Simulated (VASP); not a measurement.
# TaTe (Pm-3m) in VASP: settings compared, part 2 of 2

VASP 6.6.1.

## 3. Single point, BLYP

File INCAR:

```
  AGGAC = 1.0
  AGGAX = 1.0
  ALDAC = 0.0
  ALDAX = 1.0
  ALGO = Normal
  EDIFF = 1E-6
  ENCUT = 500
  GGA = B5
  GGA_COMPAT = False
  ISIF = 2
  ISMEAR = -1
  LASPH = True
  LCHARG = False
  LREAL = False
  LWAVE = False
  NBANDS = 16
  NELM = 120
  PREC = Accurate
  SIGMA = 0.05
```

File KPOINTS:

```
k-points
0
Gamma
  7 7 7
```

File POSCAR:

```
TaTe
1.0
    3.6169455900      0.0000000000      0.0000000000
    0.0000000000      3.6169455900      0.0000000000
    0.0000000000      0.0000000000      3.6169455900
Ta Te
1 1
Direct
    0.0000000000      0.0000000000      0.0000000000
    0.5000000000      0.5000000000      0.5000000000
```

Potentials or basis: VASP PAW PBE potentials, release 64 (Ta_pv, Te).

Command:

```sh
> cat potpaw_PBE.64/Ta_pv/POTCAR potpaw_PBE.64/Te/POTCAR > POTCAR
> mpirun -np 1 vasp_std > vasp.out
```

OUTCAR:

```text
EDIFF = 1E-6
   ENCUT = 500
   GGA = B5
   ISIF = 2
   ISMEAR = -1
   LASPH = True
   LREAL = False
   NELM = 120
   PREC = Accurate

 ion  position               nearest neighbor table
   1  0.000  0.000  0.000-   2 3.13   2 3.13   2 3.13   2 3.13   2 3.13   2 3.13   2 3.13   2 3.13

   2  0.500  0.500  0.500-   1 3.13   1 3.13   1 3.13   1 3.13   1 3.13   1 3.13   1 3.13   1 3.13

  LATTYP: Found a simple cubic cell.
 ALAT       =     3.6169455900

  Lattice vectors:

 A1 = (   3.6169455900,   0.0000000000,   0.0000000000)
 A2 = (   0.0000000000,   3.6169455900,   0.0000000000)
 A3 = (   0.0000000000,   0.0000000000,   3.6169455900)

Analysis of symmetry for initial positions (statically):
=====================================================================
 Subroutine PRICEL returns:
 Original cell was already a primitive cell.

 Routine SETGRP: Setting up the symmetry group for a
 simple cubic supercell.

 Subroutine GETGRP returns: Found 48 space group operations
 (whereof 48 operations were pure point group operations)
 out of a pool of 48 trial point group operations.

The static configuration has the point symmetry O_h .

Analysis of symmetry for dynamics (positions and initial velocities):
=====================================================================
 Subroutine PRICEL returns:
 Original cell was already a primitive cell.

 Routine SETGRP: Setting up the symmetry group for a
 simple cubic supercell.

 Subroutine GETGRP returns: Found 48 space group operations
 (whereof 48 operations were pure point group operations)
 out of a pool of 48 trial point group operations.

The dynamic configuration has the point symmetry O_h .

 Subroutine INISYM returns: Found 48 space group operations
 (whereof 48 operations are pure point group operations),
 and found     1 'primitive' translations

----------------------------------------------------------------------------------------

                                     Primitive cell

  volume of cell :      47.3180

  direct lattice vectors                    reciprocal lattice vectors
     3.616945590  0.000000000  0.000000000     0.276476374  0.000000000  0.000000000
     0.000000000  3.616945590  0.000000000     0.000000000  0.276476374  0.000000000
     0.000000000  0.000000000  3.616945590     0.000000000  0.000000000  0.276476374

  length of vectors
     3.616945590  3.616945590  3.616945590     0.276476374  0.276476374  0.276476374

  position of ions in fractional coordinates (direct lattice)
     0.000000000  0.000000000  0.000000000
     0.500000000  0.500000000  0.500000000

  ion indices of the primitive-cell ions
   primitive index   ion index
                 1           1
                 2           2

----------------------------------------------------------------------------------------

 KPOINTS: k-points

Automatic generation of k-mesh.
 Grid dimensions read from file:
 generate k-points for:    7    7    7

 Generating k-lattice:

  Cartesian coordinates                     Fractional coordinates (reciprocal lattice)
     0.039496625  0.000000000  0.000000000     0.142857143  0.000000000  0.000000000
     0.000000000  0.039496625  0.000000000     0.000000000  0.142857143  0.000000000
     0.000000000  0.000000000  0.039496625     0.000000000  0.000000000  0.142857143

  Length of vectors
     0.039496625  0.039496625  0.039496625

  Shift w.r.t. Gamma in fractional coordinates (k-lattice)
     0.000000000  0.000000000  0.000000000

 Subroutine IBZKPT returns following result:
 ===========================================

 Found     20 irreducible k-points:

 Following reciprocal coordinates:
            Coordinates               Weight
  0.000000  0.000000  0.000000      1.000000
  0.142857  0.000000  0.000000      6.000000
  0.285714  0.000000  0.000000      6.000000
  0.428571  0.000000  0.000000      6.000000
  0.142857  0.142857  0.000000     12.000000
  0.285714  0.142857  0.000000     24.000000
[... 12 lines left out ...]
  0.428571  0.428571  0.285714     24.000000
  0.428571  0.428571  0.428571      8.000000
   k-points           NKPTS =     20   k-points in BZ     NKDIM =     20   number of bands    NBANDS=     16
   number of dos      NEDOS =    301   number of ions     NIONS =      2
   total plane-waves  NPLWV =  21952
   dimension x,y,z NGX =    28 NGY =   28 NGZ =   28
   dimension x,y,z NGXF=    56 NGYF=   56 NGZF=   56
   ions per type =               1   1
   NGX,Y,Z   is equivalent  to a cutoff of  12.87, 12.87, 12.87 a.u.
   NGXF,Y,Z  is equivalent  to a cutoff of  25.74, 25.74, 25.74 a.u.
 SYSTEM =  unknown system
   PREC   = accura    normal or accurate (medium, high low for compatibility)
   ISTART =      0    job   : 0-new  1-cont  2-samecut
   ICHARG =      2    charge: 1-file 2-atom 10-const
   ISPIN  =      1    spin polarized calculation?
   LNONCOLLINEAR =      F non collinear calculations
   LSORBIT =      F    spin-orbit coupling
   LASPH  =      T    aspherical Exc in radial PAW
   ENCUT  =  500.0 eV  36.75 Ry    6.06 a.u.   6.59  6.59  6.59*2*pi/ulx,y,z
   NELM   =    120;   NELMIN=  2; NELMDL= -5     # of ELM steps
   EDIFF  = 0.1E-05   stopping-criterion for ELM
   LREAL  =      F    real-space projection
[... 7 lines left out ...]
   TEBEG  =    0.0;   TEEND  =   0.0 temperature during run
   PSTRESS=    0.0 pullay stress
   NELECT =      17.0000    total number of electrons
   NUPDOWN=      -1.0000    fix difference up-down
   EMIN   =  10.00;   EMAX   =-10.00  energy-range for DOS
   EFERMI =   0.00;   METHOD = LEGACY
   ISMEAR =    -1;   SIGMA  =   0.05  broadening in eV -4-tet -1-fermi 0-gaus
   EFERMI_NEDOS =   21; number of points for ismear=-14 and -15
   IALGO  =     38    algorithm
   IMIX   =      4    mixing-type and parameters
     AMIX     =   0.40;   BMIX     =  1.00
     AMIX_MAG =   1.60;   BMIX_MAG =  1.00
  volume/ion in A,a.u.               =      23.66       159.66
  Fermi-wavevector in a.u.,A,eV,Ry     =   1.163811  2.199284 18.428496  1.354456
  Thomas-Fermi vector in A             =   2.300356
   LORBIT       =      0    0 simple, 1 ext, 2 COOP (PROOUT), +10 PAW based schemes
   GGA     = B5    functional components
   LHFCALC =     F    Hartree Fock is set to
   AEXX    =    0.0000 exact exchange contribution
   IVDW    =     0    specifies the selected vdW correction
   LEPSILON=     F    determine dielectric tensor
   LRPA    =     F    only Hartree local field effects (RPA)
 non-spin polarized calculation
  energy-cutoff  :      500.00
  volume of cell :       47.32
 maximum number of plane-waves:      1225
 NGX is ok and might be reduce to    28
   NGX = 13   NGY = 13   NGZ = 13

 number of electron      17.0000002 magnetization

 Free energy of the ion-electron system (eV)
  ---------------------------------------------------
  ext. energy  EPLUGINS =         0.00000000
  ---------------------------------------------------
  free energy    TOTEN  =       -11.80296577 eV

  energy without entropy =      -11.77964767  energy(sigma->0) =      -11.79130672

 E-fermi :   8.2990     XC(G=0): -10.4462

 val. band max:        8.2819638715   @ k =   0.4286   0.4286   0.1429
 cond. band min:       8.3127345225   @ k =   0.2857   0.1429   0.1429
 fundamental gap:      0.0307706510
 Fermi energy:         8.2989621897

 k-point     1 :       0.0000    0.0000    0.0000
  band No.  band energies     occupation
      1     -26.9136      2.00000
      2     -26.9136      2.00000
      3     -26.9136      2.00000
      4      -5.4649      2.00000
      5       6.1004      2.00000
      6       6.1004      2.00000
[... 8 lines left out ...]
     15      16.2049      0.00000
     16      20.5810      0.00000

 k-point     2 :       0.1429    0.0000    0.0000
  band No.  band energies     occupation
      1     -26.9281      2.00000
      2     -26.9123      2.00000
      3     -26.9123      2.00000
      4      -5.2693      2.00000
      5       4.5030      2.00000
      6       6.2002      2.00000
[... 8 lines left out ...]
     15      16.7805      0.00000
     16      19.2292      0.00000
[... 311 lines left out ...]
      5       2.8709      2.00000
      6       2.9069      2.00000
[... 8 lines left out ...]
     15      14.0245      0.00000
     16      15.9125      0.00000

 k-point    20 :       0.4286    0.4286    0.4286
  band No.  band energies     occupation
      1     -26.9687      2.00000
      2     -26.9682      2.00000
      3     -26.9682      2.00000
      4      -2.6168      2.00000
      5       2.7499      2.00000
      6       2.7499      2.00000
[... 8 lines left out ...]
     15      12.6577      0.00000
     16      13.7296      0.00000

------------------------ aborting loop because EDIFF is reached ----------------------------------------

  FORCE on cell =-STRESS in cart. coord.  units (eV):
  Direction    XX          YY          ZZ          XY          YZ          ZX
  --------------------------------------------------------------------------------------
  -------------------------------------------------------------------------------------
  Total       -2.8009504     -2.8009504     -2.8009504      0.0000000      0.0000000      0.0000000
  in kB      -94.8396798    -94.8396798    -94.8396798      0.0000000      0.0000000      0.0000000
  external PRESSURE =     -94.8396798 kB  Pullay stress =       0.0000000 kB

 VOLUME and BASIS-vectors are now :
 -----------------------------------------------------------------------------
  energy-cutoff  :      500.00
  volume of cell :       47.32
      direct lattice vectors                 reciprocal lattice vectors
     3.616945590  0.000000000  0.000000000     0.276476374  0.000000000  0.000000000
     0.000000000  3.616945590  0.000000000     0.000000000  0.276476374  0.000000000
     0.000000000  0.000000000  3.616945590     0.000000000  0.000000000  0.276476374

 POSITION                                       TOTAL-FORCE (eV/Angst)
 -----------------------------------------------------------------------------------
      0.00000      0.00000      0.00000         0.000000      0.000000      0.000000
      1.80847      1.80847      1.80847         0.000000      0.000000      0.000000
 -----------------------------------------------------------------------------------
    total drift:                               -0.000000      0.000000     -0.000000

  FREE ENERGIE OF THE ION-ELECTRON SYSTEM (eV)
  ---------------------------------------------------
  free  energy   TOTEN  =       -11.8029657707 eV

  energy  without entropy=      -11.7796476660  energy(sigma->0) =      -11.79130672
```

OSZICAR:

```text
N       E                     dE             d eps       ncg     rms          rms(c)
DAV:   1     0.102155466404E+03    0.10216E+03   -0.78890E+03   640   0.908E+02
DAV:   2    -0.944021650758E+01   -0.11160E+03   -0.10674E+03   872   0.244E+02
DAV:   3    -0.124141957449E+02   -0.29740E+01   -0.29566E+01   744   0.373E+01
DAV:   4    -0.124411933073E+02   -0.26998E-01   -0.26995E-01   848   0.400E+00
DAV:   5    -0.124416936756E+02   -0.50037E-03   -0.50037E-03   768   0.514E-01    0.925E+00
DAV:   6    -0.118248492940E+02    0.61684E+00   -0.11452E+00   680   0.827E+00    0.418E+00
DAV:   7    -0.118057107953E+02    0.19138E-01   -0.83132E-02   720   0.176E+00    0.191E+00
DAV:   8    -0.118023545532E+02    0.33562E-02   -0.25099E-02   736   0.905E-01    0.279E-01
DAV:   9    -0.118026893553E+02   -0.33480E-03   -0.67585E-04   768   0.176E-01    0.194E-01
DAV:  10    -0.118029509232E+02   -0.26157E-03   -0.38424E-04   696   0.147E-01    0.215E-02
DAV:  11    -0.118029666244E+02   -0.15701E-04   -0.15424E-05   816   0.310E-02    0.195E-02
DAV:  12    -0.118029657707E+02    0.85374E-06   -0.30280E-06   672   0.131E-02
   1 F= -.11802966E+02 E0= -.11791307E+02  d E =-.233181E-01
```

stdout:

```text
POSCAR found type information on POSCAR TaTe
 POSCAR found :  2 types and       2 ions
 scaLAPACK will be used
 -----------------------------------------------------------------------------
|                                                                             |
|                                                                             |
|     You enforced a specific xc type in the INCAR file but a different       |
|     I HOPE YOU KNOW WHAT YOU ARE DOING!                                     |
|                                                                             |
 -----------------------------------------------------------------------------

 LDA part: xc-table for (Slater(with rela. corr.)+VWN5), standard interpolation
 POSCAR, INCAR and KPOINTS ok, starting setup
 FFT: planning ... GRIDC
 FFT: planning ... GRID_SOFT
 FFT: planning ... GRID
 WAVECAR not read
 entering main loop
```

Run time: 15 s. Hardware: 1 thread of Intel Xeon (Emerald Rapids), shared host; peak memory 0.16 GiB.

What came out:

| Quantity | Value |
| --- | --- |
| Free energy | -11.8030 eV |
| Pressure | -9.5 GPa |
| Band gap on the k mesh | zero (an odd number of electrons rules out a gap without spin polarisation) |

Caveat: the cell stands under tension; the PAW data sets were made with another functional, which shifts forces and pressure a little; spin-orbit coupling is left out, which moves the levels of the heavy elements; an odd number of electrons without spin polarisation forces a metal; a magnetic or distorted state may lie lower.

## 4. Single point, PBE

File INCAR:

```
SYSTEM = TaTe
  ALGO = Normal
  EDIFF = 1E-6
  ENCUT = 500
  GGA = PE
  GGA_COMPAT = .FALSE.
  ISIF = 2
  ISMEAR = 0
  LASPH = .TRUE.
  LCHARG = .TRUE.
  LELF = .TRUE.
  LREAL = .FALSE.
  LVHAR = .TRUE.
  LWAVE = .FALSE.
  NBANDS = 16
  NELM = 120
  PREC = Accurate
  SIGMA = 0.020999999999999998
```

File KPOINTS:

```
k-points
0
G
  7 7 7
  0 0 0
```

POSCAR is that of step 3.

Command:

```sh
> cat potpaw_PBE.64/Ta_pv/POTCAR potpaw_PBE.64/Te/POTCAR > POTCAR
> mpirun -np 1 vasp_std > vasp.out
```

Wall time 10 s (1 thread of Intel Xeon 8481C, shared host); peak memory 0.16 GiB.

It converged, with:

```yaml
Free_energy: -14.1088 eV
Pressure: -16.6 GPa
Band_gap_on_the_k_mesh: zero (an odd number of electrons rules out a gap without spin polarisation)
```

Levels at points of the mesh, in eV from the Fermi level:
```tsv
k point	band 5	band 6	band 7	band 8	band 9	band 10	band 11	band 12
(0.00, 0.00, 0.00)	-2.26	-2.26	-1.60	-1.60	-1.60	0.43	1.01	1.01
```

Caveat: the cell stands under tension; spin-orbit coupling is left out, which moves the levels of the heavy elements; an odd number of electrons without spin polarisation forces a metal; a magnetic or distorted state may lie lower.

## 5. Summary

| level | cutoff (eV) | smearing | gap on the mesh (eV) | pressure (GPa) |
| --- | --- | --- | --- | --- |
| r2SCAN | 550 | fermi-dirac 0.05 eV | none | -18.1 |
| BLYP | 500 | fermi-dirac 0.05 eV | none | -9.5 |
| PBE | 500 | gaussian 0.021 eV | none | -16.6 |

Alike in all rows: task single point; potentials or basis VASP PAW PBE potentials, release 64 (Ta_pv, Te); no spin polarisation; cell as given; k mesh 7 × 7 × 7.

The pressure there spans -18.1 GPa (r2SCAN) to -9.5 GPa (BLYP); a positive pressure means that this level wants a larger cell, a negative one a smaller.

Caveats: the cell stands under tension; spin-orbit coupling is left out, which moves the levels of the heavy elements; an odd number of electrons without spin polarisation forces a metal; a magnetic or distorted state may lie lower; the PAW data sets were made with another functional, which shifts forces and pressure a little (at least some runs).

Absolute energies hang on the potentials; compare differences alone.

The gap in the log of VASP goes by the Fermi energy; the results here count the filled bands.